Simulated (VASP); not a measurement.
# CaB15N16 (a cell with a defect) in VASP: further runs

Runs on CaB15N16 (a cell with a defect). Level: PBE. Tasks: single point, relaxation of the atoms.

Everything below comes from runs of VASP 6.6.1. Logs are shortened: lines on timing, memory, paths and dates and some standing lists are left out, and cuts for length are marked.

### 1 The cell of the first run

The cell holds a defect, 32 atoms: a = 6.277 Å, b = 6.277 Å, c = 6.277 Å, α = 109.47°, β = 109.47°, γ = 109.47°.

### 2 Single point, PBE, collinear spin

INCAR

```
SYSTEM = CaB15N16
PREC = Accurate
ENCUT = 520
EDIFF = 1E-6
ISMEAR = 0
SIGMA = 0.01
LREAL = Auto
LASPH = .TRUE.
NELM = 150
ALGO = Normal
ISIF = 2
LWAVE = .FALSE.
LCHARG = .FALSE.
ISPIN = 2
MAGMOM = 0 0 0 0 0 0 0.01 0 0 0 0 0 0.01 0 0.01 0.11 0.2 0.04 0.04 0.04 0.04 0.2 0.2 0.04 0.04 0.2 0.04 0.04 0.04 0.04 0.04 0.04
LORBIT = 11
NUPDOWN = 2.0
GGA = PE
NELECT = 134.0
NBANDS = 94
```

KPOINTS

```
Automatic mesh
0
Gamma
  1 1 1
  0.25 0.25 0.25
```

POSCAR

```
CaB15N16
1.0
   -3.6241103800      3.6241103800     -3.6241103800
    3.6241103800      3.6241103800      3.6241103800
    3.6241103800     -3.6241103800     -3.6241103800
B Ca N
15 1 16
Direct
   -0.0109349903     -0.0109349903     -0.0113363953
   -0.0004014051      0.2500000000      0.7609349903
   -0.0004014051      0.5109349903      0.5000000000
   -0.0109349903      0.7386636047      0.2390650097
    0.2500000000     -0.0004014051      0.7609349903
    0.2500000000      0.5109349903      0.2495985949
    0.2500000000      0.7500000000      0.0000000000
    0.5109349903     -0.0004014051      0.5000000000
    0.5109349903      0.2500000000      0.2495985949
    0.5004014051      0.5004014051      0.0113363953
    0.5004014051      0.7613363953      0.7504014051
    0.7386636047     -0.0109349903      0.2390650097
    0.7500000000      0.2500000000      0.0000000000
    0.7613363953      0.5004014051      0.7504014051
    0.7500000000      0.7500000000      0.5000000000
    0.2500000000      0.2500000000      0.5000000000
   -0.0660983574     -0.0660983574      0.1839016426
   -0.0039266830      0.2500000000      0.0072274933
    0.0111541763      0.5039266830      0.7539266830
   -0.0039266830      0.7572274933      0.5000000000
    0.2500000000     -0.0039266830      0.0072274933
    0.2500000000      0.2500000000      0.8160983574
    0.2500000000      0.5660983574      0.5000000000
    0.2500000000      0.7572274933      0.2460733170
    0.5039266830      0.0111541763      0.7539266830
    0.5660983574      0.2500000000      0.5000000000
    0.5039266830      0.5039266830      0.2611541763
    0.4888458237      0.7427725067     -0.0072274933
    0.7572274933     -0.0039266830      0.5000000000
    0.7572274933      0.2500000000      0.2460733170
    0.7427725067      0.4888458237     -0.0072274933
    0.7427725067      0.7427725067      0.7388458237
```

Potentials or basis: VASP PAW PBE potentials, release 64 (B, Ca_sv, N).

Command:

```bash
$ cat potpaw_PBE.64/B/POTCAR potpaw_PBE.64/Ca_sv/POTCAR potpaw_PBE.64/N/POTCAR > POTCAR
$ mpirun -np 1 vasp_std > vasp.out
```

OUTCAR:

```text
SYSTEM = CaB15N16
   PREC = Accurate
   ENCUT = 520
   EDIFF = 1E-6
   ISMEAR = 0
   LREAL = Auto
   LASPH = .TRUE.
   NELM = 150
   ISIF = 2
   ISPIN = 2
   LORBIT = 11
   NUPDOWN = 2.0
   GGA = PE
   NELECT = 134.0

 ion  position               nearest neighbor table
   1  0.989  0.989  0.989-  17 1.49  32 1.55  21 1.59  18 1.59  16 2.62
   2  1.000  0.250  0.761-  22 1.49  18 1.55  19 1.59  29 1.59  16 2.62
   3  1.000  0.511  0.500-  23 1.49  20 1.55  19 1.59  30 1.59  16 2.62
   4  0.989  0.739  0.239-  17 1.49  31 1.55  24 1.59  20 1.59  16 2.62
   5  0.250  1.000  0.761-  22 1.49  21 1.55  20 1.59  25 1.59  16 2.62
   6  0.250  0.511  0.250-  23 1.49  24 1.55  18 1.59  27 1.59  16 2.62
   7  0.250  0.750  0.000-  19 1.53  21 1.53  24 1.53  28 1.53
   8  0.511  1.000  0.500-  26 1.49  29 1.55  24 1.59  25 1.59  16 2.62
   9  0.511  0.250  0.250-  26 1.49  30 1.55  27 1.59  21 1.59  16 2.62
  10  0.500  0.500  0.011-  22 1.49  27 1.55  28 1.59  31 1.59  16 2.62
  11  0.500  0.761  0.750-  23 1.49  25 1.55  28 1.59  32 1.59  16 2.62
  12  0.739  0.989  0.239-  17 1.49  28 1.55  29 1.59  30 1.59  16 2.62
  13  0.750  0.250  0.000-  18 1.53  25 1.53  30 1.53  31 1.53
  14  0.761  0.500  0.750-  26 1.49  19 1.55  31 1.59  32 1.59  16 2.62
  15  0.750  0.750  0.500-  20 1.53  27 1.53  29 1.53  32 1.53
  16  0.250  0.250  0.500-  17 1.98  22 1.98  23 1.98  26 1.98  11 2.62  10 2.62  14 2.62   1 2.62
                             4 2.62  12 2.62   3 2.62   5 2.62   6 2.62   8 2.62   9 2.62   2 2.62
  17  0.934  0.934  0.184-   1 1.49   4 1.49  12 1.49  16 1.98
  18  0.996  0.250  0.007-  13 1.53   2 1.55   6 1.59   1 1.59
  19  0.011  0.504  0.754-   7 1.53  14 1.55   2 1.59   3 1.59
  20  0.996  0.757  0.500-  15 1.53   3 1.55   5 1.59   4 1.59
  21  0.250  0.996  0.007-   7 1.53   5 1.55   9 1.59   1 1.59
  22  0.250  0.250  0.816-  10 1.49   5 1.49   2 1.49  16 1.98
[... 8 lines left out ...]
  31  0.743  0.489  0.993-  13 1.53   4 1.55  10 1.59  14 1.59
  32  0.743  0.743  0.739-  15 1.53   1 1.55  14 1.59  11 1.59

  LATTYP: Found a body centered cubic cell.
 ALAT       =     7.2482207600

  Lattice vectors:

 A1 = (  -3.6241103800,   3.6241103800,  -3.6241103800)
 A2 = (   3.6241103800,   3.6241103800,   3.6241103800)
 A3 = (   3.6241103800,  -3.6241103800,  -3.6241103800)

Analysis of symmetry for initial positions (statically):
=====================================================================
 Subroutine PRICEL returns:
 Original cell was already a primitive cell.

 Routine SETGRP: Setting up the symmetry group for a
 body centered cubic supercell.

 Subroutine GETGRP returns: Found 24 space group operations
 (whereof  2 operations were pure point group operations)
 out of a pool of 48 trial point group operations.

The static configuration has the point symmetry C_1h.
 The point group associated with its full space group is T_d .

Analysis of symmetry for dynamics (positions and initial velocities):
[... 214 lines left out ...]
 val. band max:        7.5446309347   @ k =   0.2500   0.2500   0.2500
 cond. band min:       8.1150125996   @ k =   0.2500   0.2500   0.2500
 fundamental gap:      0.5703816648
 Fermi energy:         7.6379249700

 spin component 1

 k-point     1 :       0.2500    0.2500    0.2500
  band No.  band energies     occupation
      1     -30.0128      1.00000
      2     -12.5482      1.00000
      3     -12.5482      1.00000
      4     -12.5482      1.00000
      5     -10.8771      1.00000
      6     -10.8771      1.00000
[... 71 lines left out ...]
     78      15.1905      0.00000
     79      15.1905      0.00000
 Fermi energy:         8.1119673403

 spin component 2

 k-point     1 :       0.2500    0.2500    0.2500
  band No.  band energies     occupation
      1     -29.8620      1.00000
      2     -12.3526      1.00000
      3     -12.3526      1.00000
      4     -12.3526      1.00000
      5     -10.7796      1.00000
      6     -10.7796      1.00000
[... 71 lines left out ...]
     78      15.2600      0.00000
     79      15.2600      0.00000
 [bands above 79 left out]

------------------------ aborting loop because EDIFF is reached ----------------------------------------

  FORCE on cell =-STRESS in cart. coord.  units (eV):
  Direction    XX          YY          ZZ          XY          YZ          ZX
  --------------------------------------------------------------------------------------
  -------------------------------------------------------------------------------------
  Total       25.0959492     25.0959492     25.0959492      0.0000000     -0.0000000      0.0000000
  in kB      211.1786300    211.1786300    211.1786300      0.0000000     -0.0000000      0.0000000
  external PRESSURE =     211.1786300 kB  Pullay stress =       0.0000000 kB

 VOLUME and BASIS-vectors are now :
 -----------------------------------------------------------------------------
  energy-cutoff  :      520.00
  volume of cell :      190.40
      direct lattice vectors                 reciprocal lattice vectors
    -3.624110380  3.624110380 -3.624110380     0.000000000  0.137964893 -0.137964893
     3.624110380  3.624110380  3.624110380     0.137964893  0.137964893  0.000000000
     3.624110380 -3.624110380 -3.624110380     0.137964893  0.000000000 -0.137964893

 POSITION                                       TOTAL-FORCE (eV/Angst)
 -----------------------------------------------------------------------------------
      3.58303      3.58594     -3.58303         0.001817      0.020260     -0.001817
      0.04108      1.77097     -5.47434        -0.001817      0.001817      0.020260
      0.04108      3.66229     -3.58303        -0.001817     -0.020260     -0.001817
     -0.04108      5.39508     -1.77388         0.001817      0.001817     -0.020260
      5.47434      1.77097     -0.04108        -0.020260      0.001817      0.001817
      1.85023      1.85314      0.04108        -0.020260     -0.001817     -0.001817
[... 24 lines left out ...]
      2.67766      0.86560     -4.51818        -0.014444     -0.014444      0.030829
      2.67766      2.70612     -2.67766        -0.014444     -0.030829      0.014444
 -----------------------------------------------------------------------------------
    total drift:                               -0.000001     -0.000002      0.000001

  FREE ENERGIE OF THE ION-ELECTRON SYSTEM (eV)
  ---------------------------------------------------
  free  energy   TOTEN  =      -270.5010621790 eV

  energy  without entropy=     -270.4933490630  energy(sigma->0) =     -270.49720562

 total charge

# of ion       s       p       d       tot
------------------------------------------
    1        0.676   1.385   0.000   2.062
    2        0.676   1.385   0.000   2.062
    3        0.676   1.385   0.000   2.062
    4        0.676   1.385   0.000   2.062
    5        0.676   1.385   0.000   2.062
    6        0.676   1.385   0.000   2.062
[... 24 lines left out ...]
   31        1.216   2.747   0.000   3.963
   32        1.216   2.747   0.000   3.963
--------------------------------------------------
tot         31.911  71.057   0.740 103.708

 magnetization (x)

# of ion       s       p       d       tot
------------------------------------------
    1       -0.001  -0.004   0.000  -0.006
    2       -0.001  -0.004   0.000  -0.006
    3       -0.001  -0.004   0.000  -0.006
    4       -0.001  -0.004   0.000  -0.006
    5       -0.001  -0.004   0.000  -0.006
    6       -0.001  -0.004   0.000  -0.006
[... 24 lines left out ...]
   31        0.003   0.042   0.000   0.045
   32        0.003   0.042   0.000   0.045
--------------------------------------------------
tot          0.051   1.437   0.158   1.646
```

OSZICAR:

```text
N       E                     dE             d eps       ncg     rms          rms(c)
DAV:   1     0.726225333475E+03    0.72623E+03   -0.70365E+04   376   0.142E+03
DAV:   2    -0.225210059887E+03   -0.95144E+03   -0.90876E+03   452   0.356E+02
DAV:   3    -0.284306990822E+03   -0.59097E+02   -0.58524E+02   480   0.900E+01
DAV:   4    -0.286087394796E+03   -0.17804E+01   -0.17742E+01   568   0.122E+01
DAV:   5    -0.286115609815E+03   -0.28215E-01   -0.28202E-01   472   0.129E+00    0.272E+01
DAV:   6    -0.271801631904E+03    0.14314E+02   -0.39064E+01   440   0.201E+01    0.129E+01
DAV:   7    -0.270717483281E+03    0.10841E+01   -0.48884E+00   456   0.758E+00    0.796E+00
DAV:   8    -0.270484448121E+03    0.23304E+00   -0.74227E-01   424   0.337E+00    0.213E+00
DAV:   9    -0.270496311866E+03   -0.11864E-01   -0.11295E-01   432   0.158E+00    0.633E-01
DAV:  10    -0.270499739777E+03   -0.34279E-02   -0.28651E-02   448   0.621E-01    0.334E-01
DAV:  11    -0.270500744119E+03   -0.10043E-02   -0.22514E-03   424   0.233E-01    0.161E-01
DAV:  12    -0.270500964799E+03   -0.22068E-03   -0.80090E-04   424   0.109E-01    0.634E-02
DAV:  13    -0.270501041569E+03   -0.76770E-04   -0.99343E-05   456   0.434E-02    0.231E-02
DAV:  14    -0.270501058475E+03   -0.16906E-04   -0.19209E-05   440   0.181E-02    0.144E-02
DAV:  15    -0.270501061257E+03   -0.27821E-05   -0.29136E-06   376   0.720E-03    0.726E-03
DAV:  16    -0.270501062179E+03   -0.92165E-06   -0.94610E-07   224   0.362E-03
   1 F= -.27050106E+03 E0= -.27049721E+03  d E =-.771312E-02  mag=     2.0000
```

stdout:

```text
POSCAR found type information on POSCAR B CaN
 POSCAR found :  3 types and      32 ions
 scaLAPACK will be used
 LDA part: xc-table for (Slater+PW92), standard interpolation
 POSCAR, INCAR and KPOINTS ok, starting setup
 FFT: planning ... GRIDC
 FFT: planning ... GRID_SOFT
 FFT: planning ... GRID
 WAVECAR not read
 entering main loop
 the old and the new charge density differ
 old charge density:   135.00000 new  134.00000
    0.272E+01
```

Run time: 1.8 min. Hardware: 1 thread of Intel Xeon Platinum 8488C (Sapphire Rapids), shared host; peak memory 0.4 GiB.

Results:

```yaml
Free_energy: -270.5011 eV
Largest_force: 0.071 eV/Å
Net_moment: 2.00 μB per cell
Site_moments: B -0.01, +0.01 (each value once); Ca +0.20; N +0.23, +0.04 (each value once) μB
Valence_electrons_inside_the_program's_atomic_spheres: B 2.06, 2.14 (each value once); Ca 8.82; N 4.04, 3.96 (each value once)
```

Forces on the atoms (eV/Å):
```
B    0.002  0.020 -0.002
B   -0.002  0.002  0.020
B   -0.002 -0.020 -0.002
B    0.002  0.002 -0.020
B   -0.020  0.002  0.002
B   -0.020 -0.002 -0.002
B    0.000  0.000  0.000
B    0.002 -0.020  0.002
B    0.002 -0.002  0.020
B   -0.002  0.020  0.002
B   -0.002 -0.002 -0.020
B    0.020  0.002 -0.002
B    0.000  0.000  0.000
B    0.020 -0.002  0.002
B    0.000  0.000  0.000
Ca   0.000  0.000  0.000
N   -0.041 -0.041  0.041
N    0.014 -0.014 -0.031
N   -0.031  0.014 -0.014
N    0.014  0.031  0.014
N    0.031 -0.014 -0.014
N    0.041 -0.041 -0.041
N    0.041  0.041  0.041
N    0.031  0.014  0.014
N    0.014  0.014  0.031
N   -0.041  0.041 -0.041
N    0.014 -0.031 -0.014
N   -0.031 -0.014  0.014
N   -0.014  0.031 -0.014
N   -0.014  0.014 -0.031
N   -0.014 -0.014  0.031
N   -0.014 -0.031  0.014
```

Caveat: the k points lie up to 1.23 Å⁻¹ apart, too coarse for converged energies, forces and pressures; the cell carries a net charge on a neutralising background, which shifts energy and pressure; the cell is charged against a uniform background, so pressure and absolute levels hang on convention; the total moment is fixed, so each spin has its own Fermi level and the state may be an excited one.

[end of part 1 of 2]
